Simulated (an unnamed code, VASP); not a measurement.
# One calculation of Cu, two programs

```xyz
1
Lattice="0.0000 1.7594 1.7594 1.7594 0.0000 1.7594 1.7594 1.7594 0.0000" Properties=species:S:1:pos:R:3 pbc="T T T"
Cu    0.0000    0.0000    0.0000
```

Alike in both runs: functional LDA; k mesh 16 × 16 × 16; occupations fermi-dirac, width 0.15 eV; no spin polarisation.

The unnamed code relaxed the structure, and its values are those at the end. VASP's run is a single point on that final structure, the one shown.

|  | VASP | unnamed code |
| --- | --- | --- |
| version | VASP 6.6.1 | unnamed code |
| potentials or method | VASP PAW LDA potentials, release 64 (Cu_sv_GW), cutoff 700 eV | scalar-relativistic, plane waves, PAW |
| valence electrons in the cell | 19 | 19 |

The unnamed code gave:

| Quantity | Value |
| --- | --- |
| gap on the k mesh at the Fermi level (eV) | none |
| pressure (GPa) | 0.0 |

Q: Estimate VASP's values.

A: gap on the k mesh at the Fermi level (eV): none; pressure (GPa): -4.3.

LDA's correlation is that of Perdew and Zunger in VASP and of Perdew and Wang (1992) in the unnamed code. A gap of «none» marks a metal or a gap that the smearing closes. One of these differences is far larger than is usual between the two programs; its cause wasn't traced.

How long it took:

|  | unnamed code | VASP |
| --- | --- | --- |
| wall time | 1.7 s | not given |
| run on | 2 threads | 1 core |
| processor | Intel Xeon at 2.3 GHz | AMD EPYC 7R13 (Zen 3) |
| launch command | `dft run input.yaml --threads 2 --pin off --max-ram 6144MiB --backend cpu --events-out ev --progress --plain --runs-dir out` | `mpirun -np 1 vasp_std > vasp.out` |

Each run was timed once on a host shared with other jobs, which can slow it. The unnamed code's time covers its whole relaxation, of 2 steps. The unnamed code was a development build. These times show the scale of the cost.
